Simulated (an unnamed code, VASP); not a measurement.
# One calculation of Sb, two programs

```
Sb
1.0
     3.36900    0.00000    0.00000
    -1.68450    2.91764    0.00000
     0.00000    0.00000    5.48990
Sb
2
Direct
  0.33333 0.66667 0.25000
  0.66667 0.33333 0.75000
```

Change from the starting cell: strain +0.000 along x and y, +0.030 along z, atoms carried along.

Alike in both runs: task single point; functional PBE; dispersion D3(BJ); k mesh 18 × 18 × 10; occupations gaussian, width 0.15 eV; no spin polarisation.

|  | VASP | unnamed code |
| --- | --- | --- |
| version | VASP 6.6.1 | unnamed code |
| potentials or method | VASP PAW PBE potentials, release 64 (Sb) | scalar-relativistic, plane waves, PAW |
| plane-wave cutoff (eV) | 520 | 420 |
| valence electrons in the cell | 10 | 30 |

|  | VASP | unnamed code | unnamed code less VASP |
| --- | --- | --- | --- |
| gap on the k mesh at the Fermi level (eV) | none | none | - |
| pressure (GPa) | -2.2 | -2.1 | +0.14 |
| traceless stress, the component that is largest in VASP (GPa) | 0.61 | 0.62 | +0.003 |

A gap of «none» marks a metal or a gap that the smearing closes. VASP's potentials hold 10 valence electrons a cell and the unnamed code's 30, so a difference there can come from the potentials and not from the codes.

Neither program's run includes spin-orbit coupling.
